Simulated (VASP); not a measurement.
GaN, 2 atoms in the cell. The cell holds a slab with vacuum, 2 atoms: a = 3.065 Å, b = 3.065 Å, c = 28.000 Å, α = 90.00°, β = 90.00°, γ = 120.00°. 

- Program: VASP 6.6.1
- Task: single point
- Functional: r2SCAN
- Potentials or basis: VASP PAW PBE potentials, release 64 (Ga_d, N)
- Cutoff: 580 eV
- k mesh: 9 × 9 × 1
- Occupations: gaussian, width 0.02 eV
- Spin: no spin polarisation
- Dipole correction: yes
- Further INCAR settings: ALGO = Normal; EDIFF = 1e-06; NBANDS = 16

Potentials or basis: VASP PAW PBE potentials, release 64 (Ga_d, N).

Run with:

```bash
$ cat potpaw_PBE.64/Ga_d/POTCAR potpaw_PBE.64/N/POTCAR > POTCAR
$ cp INCAR.step1 INCAR
$ mpirun -np 1 vasp_std > vasp.out
$ cp INCAR.step2 INCAR
$ mpirun -np 1 vasp_std > vasp.out
```

Hardware: 1 thread of Intel(R) Xeon(R) Processor (Emerald Rapids), on a shared host.

How long does it take, and how much memory?

Wall time 7.8 min on 1 thread of Intel(R) Xeon(R) Processor (Emerald Rapids), on a shared host, peak memory 0.42 GiB. Counts: k points 12.
